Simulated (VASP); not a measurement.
# C (R-3m) in VASP: single point with PBEsol+D3(BJ)

Aim: the single point of C with PBEsol+D3(BJ).

All numbers are computed with VASP 6.6.1; they aren't measurements. Logs are shortened: lines on timing, memory, paths and dates and some standing lists are left out, and cuts for length are marked.

## Step 1: The cell of the first run

The structure is trigonal, space group R-3m (No. 166). The conventional cell has a = 2.458 Å, b = 2.458 Å, c = 61.258 Å, α = 90.00°, β = 90.00°, γ = 120.00°. C (site symmetry 3m) has 3 C at 1.42 Å within 1.9 Å. Within 1.9 Å of C (site symmetry 3m) lie 3 C at 1.42 Å. Within 1.9 Å of C (site symmetry 3m) lie 3 C at 1.42 Å. Within 1.9 Å of C (site symmetry 3m) lie 3 C at 1.42 Å. Within 1.9 Å of C (site symmetry 3m) lie 3 C at 1.42 Å. C (site symmetry 3m) has 3 C at 1.42 Å within 1.9 Å.

## Step 2: Single point, PBEsol+D3(BJ) (the part above a cut slid along it)

INCAR reads:

```
SYSTEM = C
PREC = Accurate
ENCUT = 520
EDIFF = 1E-6
ISMEAR = 0
SIGMA = 0.03
LREAL = .False.
LASPH = .True.
NELM = 60
ALGO = Normal
ISIF = 2
LWAVE = .False.
LCHARG = .True.
GGA = PS
IVDW = 12
LELF = .True.
LVHAR = .True.
NBANDS = 36
ISYM = 0
```

KPOINTS reads:

```
regular mesh
0
Gamma
  15 15 2
  0 0 0
```

POSCAR reads:

```
C
1.0
   -1.2289486572     -2.1286015142      0.0000000000
    1.2289486572     -2.1286015142      0.0000000000
    0.0000000000     -1.4190676761     20.4193683166
C
12
Direct
    0.6953220714      0.6953220714      0.9140337857
    0.2508776270      0.2508776270      0.2473671191
    0.4730998492      0.4730998492      0.5807004524
    0.7491445952      0.7491445952      0.7525662143
    0.3047001508      0.3047001508      0.0858995476
    0.5269223730      0.5269223730      0.4192328809
    0.9713753441      0.9713753441      0.0858739677
    0.1935975663      0.1935975663      0.4192073011
    0.4158197885      0.4158197885      0.7525406344
    0.8064246559      0.8064246559      0.5807260323
    0.0286468781      0.0286468781      0.9140593656
    0.5842024337      0.5842024337      0.2473926989
```

Potentials or basis: VASP PAW PBE potentials, release 64 (C).

The run is started by

```bash
> cat potpaw_PBE.64/C/POTCAR > POTCAR
> mpirun -np 1 vasp_std > vasp.out
```

OUTCAR:

```text
SYSTEM = C
   PREC = Accurate
   ENCUT = 520
   EDIFF = 1E-6
   ISMEAR = 0
   LREAL = .False.
   LASPH = .True.
   NELM = 60
   ISIF = 2
   GGA = PS
   IVDW = 12
   ISYM = 0
 IVDW          = 12

 ion  position               nearest neighbor table
   1  0.695  0.695  0.914-  11 1.42  11 1.42  11 1.42
   2  0.251  0.251  0.247-  12 1.42  12 1.42  12 1.42
   3  0.473  0.473  0.581-  10 1.42  10 1.42  10 1.42
   4  0.749  0.749  0.753-   9 1.42   9 1.42   9 1.42
   5  0.305  0.305  0.086-   7 1.42   7 1.42   7 1.42
   6  0.527  0.527  0.419-   8 1.42   8 1.42   8 1.42
   7  0.971  0.971  0.086-   5 1.42   5 1.42   5 1.42
   8  0.194  0.194  0.419-   6 1.42   6 1.42   6 1.42
   9  0.416  0.416  0.753-   4 1.42   4 1.42   4 1.42
  10  0.806  0.806  0.581-   3 1.42   3 1.42   3 1.42
  11  0.029  0.029  0.914-   1 1.42   1 1.42   1 1.42
  12  0.584  0.584  0.247-   2 1.42   2 1.42   2 1.42

IMPORTANT INFORMATION: All symmetrisations will be switched off!
NOSYMM: (Re-)initialisation of all symmetry stuff for point group C_1.

----------------------------------------------------------------------------------------

                                     Primitive cell

  volume of cell :     106.8318

  direct lattice vectors                    reciprocal lattice vectors
    -1.228948657 -2.128601514  0.000000000    -0.406851822 -0.234896009 -0.016324370
     1.228948657 -2.128601514  0.000000000     0.406851822 -0.234896009 -0.016324370
     0.000000000 -1.419067676 20.419368317     0.000000000  0.000000000  0.048973111

  length of vectors
     2.457897314  2.457897314 20.468618799     0.470075552  0.470075552  0.048973111

  position of ions in fractional coordinates (direct lattice)
     0.695322071  0.695322071  0.914033786
     0.250877627  0.250877627  0.247367119
     0.473099849  0.473099849  0.580700452
     0.749144595  0.749144595  0.752566214
     0.304700151  0.304700151  0.085899548
     0.526922373  0.526922373  0.419232881
     0.971375344  0.971375344  0.085873968
     0.193597566  0.193597566  0.419207301
     0.415819789  0.415819789  0.752540634
     0.806424656  0.806424656  0.580726032
     0.028646878  0.028646878  0.914059366
     0.584202434  0.584202434  0.247392699

  ion indices of the primitive-cell ions
   primitive index   ion index
                 1           1
                 2           2
                 3           3
                 4           4
                 5           5
                 6           6
                 7           7
                 8           8
                 9           9
                10          10
                11          11
                12          12

----------------------------------------------------------------------------------------

 KPOINTS: regular mesh

Automatic generation of k-mesh.
 Grid dimensions read from file:
 generate k-points for:   15   15    2

 Generating k-lattice:

  Cartesian coordinates                     Fractional coordinates (reciprocal lattice)
    -0.027123455 -0.015659734 -0.001088291     0.066666667  0.000000000 -0.000000000
     0.027123455 -0.015659734 -0.001088291     0.000000000  0.066666667 -0.000000000
     0.000000000  0.000000000  0.024486556     0.000000000  0.000000000  0.500000000

  Length of vectors
     0.031338370  0.031338370  0.024486556

  Shift w.r.t. Gamma in fractional coordinates (k-lattice)
     0.000000000  0.000000000  0.000000000

 -----------------------------------------------------------------------------
|                                                                             |
|           W    W    AA    RRRRR   N    N  II  N    N   GGGG   !!!           |
|           W    W   A  A   R    R  NN   N  II  NN   N  G    G  !!!           |
|           W    W  A    A  R    R  N N  N  II  N N  N  G       !!!           |
|           W WW W  AAAAAA  RRRRR   N  N N  II  N  N N  G  GGG   !            |
|           WW  WW  A    A  R   R   N   NN  II  N   NN  G    G                |
|           W    W  A    A  R    R  N    N  II  N    N   GGGG   !!!           |
|                                                                             |
|     Your reciprocal lattice and k-lattice belong to different lattice       |
|     classes:                                                                |
|                                                                             |
|        The reciprocal lattice is rhombohedral (trigonal),                   |
|        whereas your k-lattice is base-centered monoclinic.                  |
|                                                                             |
|     Results are often still useful ...                                      |
|                                                                             |
 -----------------------------------------------------------------------------

 WARNING: IBZKPT: internal override: KBLOWUP is changed to .FALSE.
      ... skipping the blow-up phase ...

 Subroutine IBZKPT returns following result:
 ===========================================

 Found    226 irreducible k-points:

 Following reciprocal coordinates:
            Coordinates               Weight
  0.000000  0.000000  0.000000      1.000000
  0.066667 -0.000000 -0.000000      2.000000
  0.133333  0.000000  0.000000      2.000000
  0.200000 -0.000000 -0.000000      2.000000
  0.266667  0.000000  0.000000      2.000000
  0.333333  0.000000 -0.000000      2.000000
[... 16 lines left out ...]
 -0.066667  0.066667  0.000000      2.000000
  0.000000  0.133333  0.000000      2.000000
 [... further k-points ...]
   k-points           NKPTS =    226   k-points in BZ     NKDIM =    226   number of bands    NBANDS=     36
   number of dos      NEDOS =    301   number of ions     NIONS =     12
   total plane-waves  NPLWV =  51840
   dimension x,y,z NGX =    18 NGY =   18 NGZ =  160
   dimension x,y,z NGXF=    36 NGYF=   36 NGZF=  320
   ions per type =              12
   NGX,Y,Z   is equivalent  to a cutoff of  12.17, 12.17, 13.00 a.u.
   NGXF,Y,Z  is equivalent  to a cutoff of  24.35, 24.35, 25.99 a.u.
 SYSTEM =  C
   PREC   = accura    normal or accurate (medium, high low for compatibility)
   ISTART =      0    job   : 0-new  1-cont  2-samecut
   ICHARG =      2    charge: 1-file 2-atom 10-const
   ISPIN  =      1    spin polarized calculation?
   LNONCOLLINEAR =      F non collinear calculations
   LSORBIT =      F    spin-orbit coupling
   LASPH  =      T    aspherical Exc in radial PAW
   ENCUT  =  520.0 eV  38.22 Ry    6.18 a.u.   4.57  4.57 38.06*2*pi/ulx,y,z
   NELM   =     60;   NELMIN=  2; NELMDL= -5     # of ELM steps
   EDIFF  = 0.1E-05   stopping-criterion for ELM
   LREAL  =      F    real-space projection
   EDIFFG = 0.1E-04   stopping-criterion for IOM
   NSW    =      0    number of steps for IOM
   IBRION =     -1    ionic relax: 0-MD 1-quasi-New 2-CG
   NFREE  =      0    steps in history (QN), initial steepest desc. (CG)
   ISIF   =      2    stress and relaxation
   ISYM   =      0    0-nonsym 1-usesym 2-fastsym
   POTIM  = 0.5000    time-step for ionic-motion
   TEBEG  =    0.0;   TEEND  =   0.0 temperature during run
   PSTRESS=    0.0 pullay stress
   NELECT =      48.0000    total number of electrons
   NUPDOWN=      -1.0000    fix difference up-down
   EMIN   =  10.00;   EMAX   =-10.00  energy-range for DOS
   EFERMI =   0.00;   METHOD = LEGACY
   ISMEAR =     0;   SIGMA  =   0.03  broadening in eV -4-tet -1-fermi 0-gaus
   EFERMI_NEDOS =   21; number of points for ismear=-14 and -15
   IALGO  =     38    algorithm
   IMIX   =      4    mixing-type and parameters
     AMIX     =   0.40;   BMIX     =  1.00
     AMIX_MAG =   1.60;   BMIX_MAG =  1.00
  volume/ion in A,a.u.               =       8.90        60.08
  Fermi-wavevector in a.u.,A,eV,Ry     =   1.253877  2.369485 21.391199  1.572209
  Thomas-Fermi vector in A             =   2.387709
   LORBIT       =      0    0 simple, 1 ext, 2 COOP (PROOUT), +10 PAW based schemes
   GGA     = PS    functional components
   LHFCALC =     F    Hartree Fock is set to
   AEXX    =    0.0000 exact exchange contribution
   IVDW    =    12    specifies the selected vdW correction
   LEPSILON=     F    determine dielectric tensor
   LRPA    =     F    only Hartree local field effects (RPA)
 non-spin polarized calculation
 Gauss-broadening in eV      SIGMA  =   0.03
  energy-cutoff  :      520.00
  volume of cell :      106.83
 maximum number of plane-waves:      2924
   NGX =  9   NGY =  9   NGZ = 75

 number of electron      47.9999987 magnetization

 Free energy of the ion-electron system (eV)
  ---------------------------------------------------
  ext. energy  EPLUGINS =         0.00000000
  ---------------------------------------------------
  free energy    TOTEN  =      -115.68108619 eV

  energy without entropy =     -115.68078529  energy(sigma->0) =     -115.68093574

 E-fermi :   4.5227     XC(G=0): -10.4560

 val. band max:        4.5226056952   @ k =  -0.3333   0.3333   0.5000
 cond. band min:       4.5228049790   @ k =  -0.3333   0.3333   0.5000
 fundamental gap:      0.0001992838
 Fermi energy:         4.5227074427

 k-point     1 :       0.0000    0.0000    0.0000
  band No.  band energies     occupation
      1     -15.1462      2.00000
      2     -15.0846      2.00000
      3     -15.0832      2.00000
      4     -14.9306      2.00000
      5     -14.9299      2.00000
      6     -14.8616      2.00000
[... 28 lines left out ...]
     35      12.9321      0.00000
     36      12.9352      0.00000

 k-point     2 :       0.0667   -0.0000   -0.0000
  band No.  band energies     occupation
      1     -15.0395      2.00000
      2     -14.9802      2.00000
      3     -14.9753      2.00000
      4     -14.8275      2.00000
      5     -14.8223      2.00000
      6     -14.7568      2.00000
[... 28 lines left out ...]
     35      13.3361      0.00000
     36      13.3651      0.00000

 k-point     3 :       0.1333    0.0000    0.0000
  band No.  band energies     occupation
      1     -14.7202      2.00000
      2     -14.6644      2.00000
      3     -14.6549      2.00000
      4     -14.5148      2.00000
      5     -14.5048      2.00000
      6     -14.4432      2.00000
[... 28 lines left out ...]
     35      13.2708      0.00000
     36      14.6203      0.00000

 k-point     4 :       0.2000   -0.0000   -0.0000
  band No.  band energies     occupation
      1     -14.1905      2.00000
      2     -14.1388      2.00000
      3     -14.1251      2.00000
      4     -13.9942      2.00000
      5     -13.9798      2.00000
      6     -13.9230      2.00000
[... 28 lines left out ...]
     35      13.0652      0.00000
     36      13.2062      0.00000

 k-point     5 :       0.2667    0.0000    0.0000
  band No.  band energies     occupation
      1     -13.4546      2.00000
      2     -13.4074      2.00000
      3     -13.3903      2.00000
      4     -13.2697      2.00000
      5     -13.2515      2.00000
      6     -13.1999      2.00000
[... 655 lines left out ...]
 k-point    22 :      -0.1333    0.0667    0.0000
  band No.  band energies     occupation
      1     -14.4022      2.00000
      2     -14.3451      2.00000
      3     -14.3403      2.00000
      4     -14.1982      2.00000
      5     -14.1933      2.00000
      6     -14.1305      2.00000
[... 28 lines left out ...]
     35      13.6559      0.00000
     36      13.7879      0.00000

 k-point    23 :      -0.0667    0.0667    0.0000
  band No.  band energies     occupation
      1     -14.8266      2.00000
      2     -14.7663      2.00000
      3     -14.7649      2.00000
      4     -14.6150      2.00000
      5     -14.6144      2.00000
      6     -14.5475      2.00000
[... 28 lines left out ...]
     35      13.2383      0.00000
     36      14.0319      0.00000

 k-point    24 :       0.0000    0.1333    0.0000
  band No.  band energies     occupation
      1     -14.7202      2.00000
      2     -14.6644      2.00000
      3     -14.6549      2.00000
      4     -14.5148      2.00000
      5     -14.5048      2.00000
      6     -14.4432      2.00000
[... 28 lines left out ...]
     35      13.2708      0.00000
     36      14.5819      0.00000

 [... further k-points ...]

------------------------ aborting loop because EDIFF is reached ----------------------------------------

 Edisp (eV)   -1.30355

 E8    (eV) :    -0.6337

  FORCE on cell =-STRESS in cart. coord.  units (eV):
  Direction    XX          YY          ZZ          XY          YZ          ZX
  --------------------------------------------------------------------------------------
  -------------------------------------------------------------------------------------
  Total       0.79960     0.79940    -0.28781     0.00003    -0.00005     0.00000
  in kB      11.99172    11.98870    -4.31628     0.00044    -0.00070     0.00000
  external pressure =        6.55 kB  Pullay stress =        0.00 kB

 VOLUME and BASIS-vectors are now :
 -----------------------------------------------------------------------------
  energy-cutoff  :      520.00
  volume of cell :      106.83
      direct lattice vectors                 reciprocal lattice vectors
    -1.228948657 -2.128601514  0.000000000    -0.406851822 -0.234896009 -0.016324370
     1.228948657 -2.128601514  0.000000000     0.406851822 -0.234896009 -0.016324370
     0.000000000 -1.419067676 20.419368317     0.000000000  0.000000000  0.048973111

 POSITION                                       TOTAL-FORCE (eV/Angst)
 -----------------------------------------------------------------------------------
      0.00000     -4.25720     18.66399        -0.000000     -0.000041      0.016694
      0.00000     -1.41907      5.05108        -0.000002     -0.000093     -0.003095
      0.00000     -2.83814     11.85754        -0.000001     -0.000051      0.002041
      0.00000     -4.25720     15.36693         0.000003      0.000092      0.003058
      0.00000     -1.41907      1.75401        -0.000001      0.000038     -0.016660
      0.00000     -2.83814      8.56047         0.000000      0.000054     -0.002040
      0.00000     -4.25720      1.75349        -0.000001      0.000020     -0.036174
      0.00000     -1.41907      8.55995        -0.000000      0.000062     -0.000435
      0.00000     -2.83814     15.36640        -0.000004      0.000079     -0.003836
      0.00000     -4.25720     11.85806         0.000002     -0.000058      0.000434
      0.00000     -1.41907     18.66451         0.000002     -0.000020      0.036211
      0.00000     -2.83814      5.05160         0.000001     -0.000080      0.003801
 -----------------------------------------------------------------------------------
    total drift:                                0.000001     -0.000007      0.000007

  FREE ENERGIE OF THE ION-ELECTRON SYSTEM (eV)
  ---------------------------------------------------
  free  energy   TOTEN  =      -116.9846354575 eV

  energy  without entropy=     -116.9843345599  energy(sigma->0) =     -116.98448501
```

Wall time 27 min (1 thread of AMD EPYC 7R13, shared host); peak memory 0.59 GiB.

Results:

| Item | Value |
| --- | --- |
| Free energy | -116.9846 eV |
| Pressure | 0.7 GPa |
| Largest force | 0.036 eV/Å |
| Band gap on the k mesh | zero (filled and empty bands touch) |
| Dispersion energy per atom | -0.109 eV |

Forces in eV/Å, atoms in the order of the input:
```
C    0.000  0.000  0.017
C    0.000  0.000 -0.003
C    0.000  0.000  0.002
C    0.000  0.000  0.003
C    0.000  0.000 -0.017
C    0.000  0.000 -0.002
C    0.000  0.000 -0.036
C    0.000  0.000  0.000
C    0.000  0.000 -0.004
C    0.000  0.000  0.000
C    0.000  0.000  0.036
C    0.000  0.000  0.004
```

Levels at points of the mesh, in eV from the Fermi level:
```tsv
k point	band 22	band 23	band 24	band 25	band 26	band 27
(0.00, 0.00, 0.00)	-2.96	-2.95	-2.95	3.91	5.14	5.14
(0.00, 0.00, 0.50)	-2.95	-2.95	-2.95	4.24	4.24	6.19
```

Caveat: the cell differs from its parent crystal (the part above a cut slid along it); the PAW data sets were made with another functional, which shifts forces and pressure a little.
